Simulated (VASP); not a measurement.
# SiGeO4 (F-43m) in VASP: further runs, part 2 of 2

VASP 6.6.1.

### 4 Single point, PBE (17.51 Å³/atom)

This run uses another cell than the first one, of 17.51 Å³/atom.

The input, INCAR:

```
  PREC = Accurate
  ENCUT = 1340
  EDIFF = 1E-6
  ISMEAR = 0
  SIGMA = 0.02
  LREAL = F
  LASPH = T
  NELM = 120
  ALGO = Normal
  ISIF = 2
  LWAVE = F
  LCHARG = T
  GGA = PE
  LELF = T
  LVHAR = T
  NBANDS = 30
  GGA_COMPAT = F
```

The input, KPOINTS:

```
Automatic mesh
0
Gamma
  6 6 6
```

The input, POSCAR:

```
SiGeO4
1.0
    0.0000000000      3.7451359313      3.7451359313
    3.7451359313      0.0000000000      3.7451359313
    3.7451359313      3.7451359313      0.0000000000
Si Ge O
1 1 4
Direct
    0.7500000000      0.7500000000      0.7500000000
    0.5000000000      0.5000000000      0.5000000000
    0.1125838091      0.6291387303      0.6291387303
    0.6291387303      0.1125838091      0.6291387303
    0.6291387303      0.6291387303      0.1125838091
    0.6291387303      0.6291387303      0.6291387303
```

Potentials or basis: VASP PAW PBE potentials, release 64 (Si, Ge_d, O_h).

On the command line:

```console
$ cat potpaw_PBE.64/Si/POTCAR potpaw_PBE.64/Ge_d/POTCAR potpaw_PBE.64/O_h/POTCAR > POTCAR
$ mpirun -np 1 vasp_std > vasp.out
```

OUTCAR:

```text
PREC = Accurate
   ENCUT = 1340
   EDIFF = 1E-6
   ISMEAR = 0
   LREAL = F
   LASPH = T
   NELM = 120
   ISIF = 2
   GGA = PE

 ion  position               nearest neighbor table
   1  0.750  0.750  0.750-   3 1.57   4 1.57   5 1.57   6 1.57
   2  0.500  0.500  0.500-   3 1.68   4 1.68   5 1.68   6 1.68
   3  0.113  0.629  0.629-   1 1.57   2 1.68
   4  0.629  0.113  0.629-   1 1.57   2 1.68
   5  0.629  0.629  0.113-   1 1.57   2 1.68
   6  0.629  0.629  0.629-   1 1.57   2 1.68

  LATTYP: Found a face centered cubic cell.
 ALAT       =     7.4902718626

  Lattice vectors:

 A1 = (   0.0000000000,   3.7451359313,   3.7451359313)
 A2 = (   3.7451359313,   0.0000000000,   3.7451359313)
 A3 = (   3.7451359313,   3.7451359313,   0.0000000000)

Analysis of symmetry for initial positions (statically):
=====================================================================
 Subroutine PRICEL returns:
 Original cell was already a primitive cell.

 Routine SETGRP: Setting up the symmetry group for a
 face centered cubic supercell.

 Subroutine GETGRP returns: Found 24 space group operations
 (whereof 24 operations were pure point group operations)
 out of a pool of 48 trial point group operations.

The static configuration has the point symmetry T_d .

Analysis of symmetry for dynamics (positions and initial velocities):
=====================================================================
 Subroutine PRICEL returns:
 Original cell was already a primitive cell.

 Routine SETGRP: Setting up the symmetry group for a
 face centered cubic supercell.

 Subroutine GETGRP returns: Found 24 space group operations
 (whereof 24 operations were pure point group operations)
 out of a pool of 48 trial point group operations.

[... 116 lines left out ...]
   IALGO  =     38    algorithm
   IMIX   =      4    mixing-type and parameters
     AMIX     =   0.40;   BMIX     =  1.00
     AMIX_MAG =   1.60;   BMIX_MAG =  1.00
  volume/ion in A,a.u.               =      17.51       118.16
  Fermi-wavevector in a.u.,A,eV,Ry     =   1.205999  2.279008 19.788776  1.454434
  Thomas-Fermi vector in A             =   2.341679
   LORBIT       =      0    0 simple, 1 ext, 2 COOP (PROOUT), +10 PAW based schemes
   GGA     = PE    functional components
   LHFCALC =     F    Hartree Fock is set to
   AEXX    =    0.0000 exact exchange contribution
   IVDW    =     0    specifies the selected vdW correction
   LEPSILON=     F    determine dielectric tensor
   LRPA    =     F    only Hartree local field effects (RPA)
 non-spin polarized calculation
 Gauss-broadening in eV      SIGMA  =   0.02
  energy-cutoff  :     1340.00
  volume of cell :      105.06
 maximum number of plane-waves:     11718
   NGX = 31   NGY = 31   NGZ = 31

 number of electron      42.0000003 magnetization

 Free energy of the ion-electron system (eV)
  ---------------------------------------------------
  ext. energy  EPLUGINS =         0.00000000
  ---------------------------------------------------
  free energy    TOTEN  =       -42.22195048 eV

  energy without entropy =      -42.22195048  energy(sigma->0) =      -42.22195048

 E-fermi :  -0.6739     XC(G=0):  -7.5927

 val. band max:       -0.7838804601   @ k =   0.5000   0.0000   0.0000
 cond. band min:       4.2062434530   @ k =   0.0000   0.0000   0.0000
 fundamental gap:      4.9901239130
 Fermi energy:        -0.6738808289

 k-point     1 :       0.0000    0.0000    0.0000
  band No.  band energies     occupation
      1     -24.0424      2.00000
      2     -24.0424      2.00000
      3     -24.0424      2.00000
      4     -23.6298      2.00000
      5     -23.6298      2.00000
      6     -20.2628      2.00000
[... 517 lines left out ...]
     29      11.6199      0.00000
     30      12.0343      0.00000

------------------------ aborting loop because EDIFF is reached ----------------------------------------

  FORCE on cell =-STRESS in cart. coord.  units (eV):
  Direction    XX          YY          ZZ          XY          YZ          ZX
  --------------------------------------------------------------------------------------
  -------------------------------------------------------------------------------------
  Total        9.0835976      9.0835976      9.0835976      0.0000000     -0.0000000      0.0000000
  in kB      138.5274117    138.5274117    138.5274117      0.0000000     -0.0000000      0.0000000
  external PRESSURE =     138.5274117 kB  Pullay stress =       0.0000000 kB

 VOLUME and BASIS-vectors are now :
 -----------------------------------------------------------------------------
  energy-cutoff  :     1340.00
  volume of cell :      105.06
      direct lattice vectors                 reciprocal lattice vectors
     0.000000000  3.745135931  3.745135931    -0.133506503  0.133506503  0.133506503
     3.745135931  0.000000000  3.745135931     0.133506503 -0.133506503  0.133506503
     3.745135931  3.745135931  0.000000000     0.133506503  0.133506503 -0.133506503

 POSITION                                       TOTAL-FORCE (eV/Angst)
 -----------------------------------------------------------------------------------
      5.61770      5.61770      5.61770        -0.000000     -0.000000     -0.000000
      3.74514      3.74514      3.74514        -0.000000     -0.000000     -0.000000
      4.71242      2.77785      2.77785        -0.079696      0.079696      0.079696
      2.77785      4.71242      2.77785         0.079696     -0.079696      0.079696
      2.77785      2.77785      4.71242         0.079696      0.079696     -0.079696
      4.71242      4.71242      4.71242        -0.079696     -0.079696     -0.079696
 -----------------------------------------------------------------------------------
    total drift:                               -0.000001     -0.000001     -0.000001

  FREE ENERGIE OF THE ION-ELECTRON SYSTEM (eV)
  ---------------------------------------------------
  free  energy   TOTEN  =       -42.2219504752 eV

  energy  without entropy=      -42.2219504752  energy(sigma->0) =      -42.22195048
```

It took 3.3 min on 1 thread of AMD EPYC 9R45 (Zen 5), shared host; peak memory 0.65 GiB.

What came out:

* Free energy: -42.2220 eV
* Pressure: 13.9 GPa
* Largest force: 0.138 eV/Å
* Band gap on the k mesh: 4.99 eV (least direct gap 5.00 eV)

Forces in eV/Å, atoms in the order of the input:
```
Si   0.000  0.000  0.000
Ge   0.000  0.000  0.000
O   -0.080  0.080  0.080
O    0.080 -0.080  0.080
O    0.080  0.080 -0.080
O   -0.080 -0.080 -0.080
```

Caveat: the cell stands under pressure. A k mesh can miss the band edges.

### 5 Single point, PBE (19.82 Å³/atom)

This run uses another cell than the first one, of 19.82 Å³/atom.

The input, INCAR:

```
PREC = Accurate
ENCUT = 1340
EDIFF = 1E-6
ISMEAR = 0
SIGMA = 0.02
LREAL = F
LASPH = T
NELM = 120
ALGO = Normal
ISIF = 2
LWAVE = F
LCHARG = F
GGA = PE
NBANDS = 30
GGA_COMPAT = F
```

KPOINTS is that of step 4.

The input, POSCAR:

```
SiGeO4
1.0
    0.0000000000      3.9030087900      3.9030087900
    3.9030087900      0.0000000000      3.9030087900
    3.9030087900      3.9030087900      0.0000000000
Si Ge O
1 1 4
Direct
    0.7500000000      0.7500000000      0.7500000000
    0.5000000000      0.5000000000      0.5000000000
    0.1120233469      0.6293255510      0.6293255510
    0.6293255510      0.1120233469      0.6293255510
    0.6293255510      0.6293255510      0.1120233469
    0.6293255510      0.6293255510      0.6293255510
```

On the command line:

```console
$ cat potpaw_PBE.64/Si/POTCAR potpaw_PBE.64/Ge_d/POTCAR potpaw_PBE.64/O_h/POTCAR > POTCAR
$ mpirun -np 1 vasp_std > vasp.out
```

Run time: 8.6 min. Hardware: 1 thread of Intel Xeon Platinum 8259CL at 2.50GHz (Skylake/Cascade Lake), shared host; peak memory 0.78 GiB.

The run converged. Its results:

```
Free energy            : -42.5893 eV
Pressure               : -3.9 GPa
Largest force          : 0.074 eV/Å
Band gap on the k mesh : 3.67 eV
```

Forces on the atoms (eV/Å):
```
Si   0.000  0.000  0.000
Ge   0.000  0.000  0.000
O   -0.042  0.042  0.042
O    0.042 -0.042  0.042
O    0.042  0.042 -0.042
O   -0.042 -0.042 -0.042
```

Levels at points of the mesh, in eV from the valence-band top:
```tsv
k point	band 19	band 20	band 21	band 22	band 23	band 24
(0.00, 0.00, 0.00)	0.00	0.00	0.00	3.67	6.79	8.14
(0.50, 0.00, 0.00)	-0.63	-0.63	0.00	5.16	7.66	8.50
(0.50, 0.50, 0.00)	-0.75	-0.43	-0.43	6.10	7.48	8.74
```

Caveat: the cell stands under tension.

### 6 Single point, PBE (20.40 Å³/atom)

This run uses another cell than the first one, of 20.40 Å³/atom.

The input, INCAR:

```
PREC = Accurate ; ENCUT = 1340
EDIFF = 1E-6 ; ISMEAR = 0
SIGMA = 0.02 ; LREAL = False
LASPH = True ; NELM = 120
ALGO = Normal ; ISIF = 2
LWAVE = False ; LCHARG = True
GGA = PE ; LELF = True
LVHAR = True ; NBANDS = 30
GGA_COMPAT = False
```

KPOINTS is that of step 5.

The input, POSCAR:

```
SiGeO4
1.0
    0.0000000000      3.9405400230      3.9405400230
    3.9405400230      0.0000000000      3.9405400230
    3.9405400230      3.9405400230      0.0000000000
Si Ge O
1 1 4
Direct
    0.7500000000      0.7500000000      0.7500000000
    0.5000000000      0.5000000000      0.5000000000
    0.1118225773      0.6293924742      0.6293924742
    0.6293924742      0.1118225773      0.6293924742
    0.6293924742      0.6293924742      0.1118225773
    0.6293924742      0.6293924742      0.6293924742
```

Potentials or basis: VASP PAW PBE potentials, release 64 (Si, Ge_d, O_h).

On the command line:

```console
$ cat potpaw_PBE.64/Si/POTCAR potpaw_PBE.64/Ge_d/POTCAR potpaw_PBE.64/O_h/POTCAR > POTCAR
$ mpirun -np 1 vasp_std > vasp.out
```

It took 4.2 min on 1 thread of Intel Xeon Platinum 8488C (Sapphire Rapids), shared host; peak memory 0.78 GiB.

It converged, with:

```
Free energy            : -42.4764 eV
Pressure               : -6.8 GPa
Largest force          : 0.060 eV/Å
Band gap on the k mesh : 3.29 eV
```

Forces in eV/Å, atoms in the order of the input:
```
Si   0.000  0.000  0.000
Ge   0.000  0.000  0.000
O   -0.035  0.035  0.035
O    0.035 -0.035  0.035
O    0.035  0.035 -0.035
O   -0.035 -0.035 -0.035
```

Levels at points of the mesh, in eV from the valence-band top:
| k point | band 18 | band 19 | band 20 | band 21 | band 22 | band 23 | band 24 | band 25 |
| --- | --- | --- | --- | --- | --- | --- | --- | --- |
| (0.00, 0.00, 0.00) | -1.45 | 0.00 | 0.00 | 0.00 | 3.29 | 6.71 | 7.93 | 7.93 |
| (0.50, 0.00, 0.00) | -1.56 | -0.61 | -0.61 | 0.00 | 4.78 | 7.57 | 8.46 | 9.13 |
| (0.50, 0.50, 0.00) | -1.26 | -0.72 | -0.42 | -0.42 | 5.72 | 7.30 | 8.67 | 9.61 |

Caveat: the cell stands under tension. A k mesh can miss the band edges.

### 7 Relaxation of cell and atoms, PBE

This run uses another cell than the first one, of 18.54 Å³/atom.

The input, INCAR:

```
SYSTEM = SiGeO4
ALGO     = All            ! electronic algorithm
EDIFF    = 1E-7           ! SCF threshold, eV
EDIFFG   = -0.04          ! ionic threshold
ENCUT    = 800            ! plane-wave cutoff, eV
GGA      = PE             ! functional
GGA_COMPAT= .FALSE.      
IBRION   = 2              ! ionic algorithm
ISEARCH  = 1            
ISIF     = 3              ! what is computed and relaxed
ISMEAR   = 0              ! smearing method
KPAR     = 4            
LASPH    = .TRUE.         ! aspherical terms in the spheres
LCHARG   = .FALSE.        ! write CHGCAR
LREAL    = .FALSE.        ! projectors in reciprocal space
LWAVE    = .FALSE.        ! write WAVECAR
NELM     = 300            ! most SCF steps
NELMIN   = 4            
NSW      = 90             ! ionic steps
PREC     = Accurate       ! precision mode
SIGMA    = 0.1            ! smearing width, eV
```

The input, KPOINTS:

```
k-points
0
G
  4 4 4
  0 0 0
```

The input, POSCAR:

```
SiGeO4
1.0
    0.0000000000      3.8168565900      3.8168565900
    3.8168565900      0.0000000000      3.8168565900
    3.8168565900      3.8168565900      0.0000000000
Si Ge O
1 1 4
Direct
    0.2500000000      0.2500000000      0.2500000000
    0.5000000000      0.5000000000      0.5000000000
    0.3449602100      0.9651193700      0.3449602100
    0.3449602100      0.3449602100      0.3449602100
    0.9651193700      0.3449602100      0.3449602100
    0.3449602100      0.3449602100      0.9651193700
```

Potentials or basis: VASP PAW PBE potentials, release 64 (Si, Ge_d, O).

On the command line:

```console
$ cat potpaw_PBE.64/Si/POTCAR potpaw_PBE.64/Ge_d/POTCAR potpaw_PBE.64/O/POTCAR > POTCAR
$ mpirun -np 4 vasp_std > vasp.out
```

Wall time 2.2 h (4 MPI ranks of Intel Xeon Platinum 8259CL at 2.50GHz (Skylake/Cascade Lake), shared host); peak memory 0.42 GiB.

The run converged. Its results:

```
Free energy                           : -27.4569 eV
Relaxed volume                        : 17.41 Å³/atom
Relaxed cell                          : a = 5.286 Å, b = 5.286 Å, c = 5.286 Å, α = 60.00°, β = 60.00°, γ = 60.00°
Space group after relaxing (to 0.1 Å) : F-43m (No. 216)
Pressure after relaxing               : 0.0 GPa
Largest force after relaxing          : 0.036 eV/Å
Band gap on the k mesh                : zero (bands 21 and 22 overlap by 0.43 eV)
```

Forces on the atoms (eV/Å):
```
Si   0.000  0.000  0.000
Ge   0.000  0.000  0.000
O   -0.021  0.021 -0.021
O    0.021  0.021  0.021
O    0.021 -0.021 -0.021
O   -0.021 -0.021  0.021
```

Final structure:
```xyz
6
Lattice="0.0000 3.7381 3.7381 3.7381 0.0000 3.7381 3.7381 3.7381 0.0000" Properties=species:S:1:pos:R:3 pbc="T T T"
Si    1.8690    1.8690    1.8690
Ge    3.7381    3.7381    3.7381
O     2.7261    4.7500    2.7261
O     4.7500    4.7500    4.7500
O     4.7500    2.7261    2.7261
O     2.7261    2.7261    4.7500
```

Levels at points of the mesh, in eV from the Fermi level:
```tsv
k point	band 18	band 19	band 20	band 21	band 22	band 23	band 24	band 25
(0.00, 0.00, 0.00)	-0.20	-0.20	0.11	0.11	0.11	1.70	1.70	1.70
(0.50, 0.00, 0.00)	-1.29	-1.29	-0.01	-0.01	0.11	1.09	2.12	2.12
(0.50, 0.50, 0.00)	-1.23	-1.13	-0.76	0.06	0.06	1.64	2.06	2.06
```

Caveat: semilocal functionals underestimate gaps, and a narrow one can read as zero.

### 8 Summary

| task | potentials or basis | cell | k mesh | cutoff (eV) | smearing | second try | gap on the mesh (eV) | pressure (GPa) | largest force (eV/Å) |
| --- | --- | --- | --- | --- | --- | --- | --- | --- | --- |
| single point | VASP PAW PBE potentials, release 64 (Si, Ge_d, O_h) | a = 5.410 Å, angles 60.0°, 6 atoms, atomic positions A | 6 × 6 × 6 | 1340 | gaussian 0.02 eV | - | 4.40 | 3.6 | 0.10 |
| single point | VASP PAW PBE potentials, release 64 (Si, Ge_d, O_h) | a = 5.238 Å, angles 60.0°, 6 atoms, atomic positions B | 6 × 6 × 6 | 1340 | gaussian 0.02 eV | - | 5.20 | 20.3 | 0.17 |
| single point | VASP PAW PBE potentials, release 64 (Si, Ge_d, O_h) | a = 5.296 Å, angles 60.0°, 6 atoms, atomic positions B | 6 × 6 × 6 | 1340 | gaussian 0.02 eV | - | 4.99 | 13.9 | 0.14 |
| single point | VASP PAW PBE potentials, release 64 (Si, Ge_d, O_h) | a = 5.520 Å, angles 60.0°, 6 atoms, atomic positions C | 6 × 6 × 6 | 1340 | gaussian 0.02 eV | - | 3.67 | -3.9 | 0.07 |
| single point | VASP PAW PBE potentials, release 64 (Si, Ge_d, O_h) | a = 5.573 Å, angles 60.0°, 6 atoms, atomic positions D | 6 × 6 × 6 | 1340 | gaussian 0.02 eV | - | 3.29 | -6.8 | 0.06 |
| relaxation of cell and atoms | VASP PAW PBE potentials, release 64 (Si, Ge_d, O) | relaxed from a = 5.398 Å, angles 60.0°, 6 atoms, atomic positions E | 4 × 4 × 4 | 800 | gaussian 0.1 eV | crashed | none | 0.0 | 0.04 |

Alike in all rows: level PBE; no spin polarisation.

Caveats: the cell stands under pressure (at least some runs); the cell stands under tension (at least some runs); semilocal functionals underestimate gaps, and a narrow one can read as zero (at least some runs).

Absolute energies hang on the potentials; compare differences alone.

The gap in the log of VASP goes by the Fermi energy; the results here count the filled bands.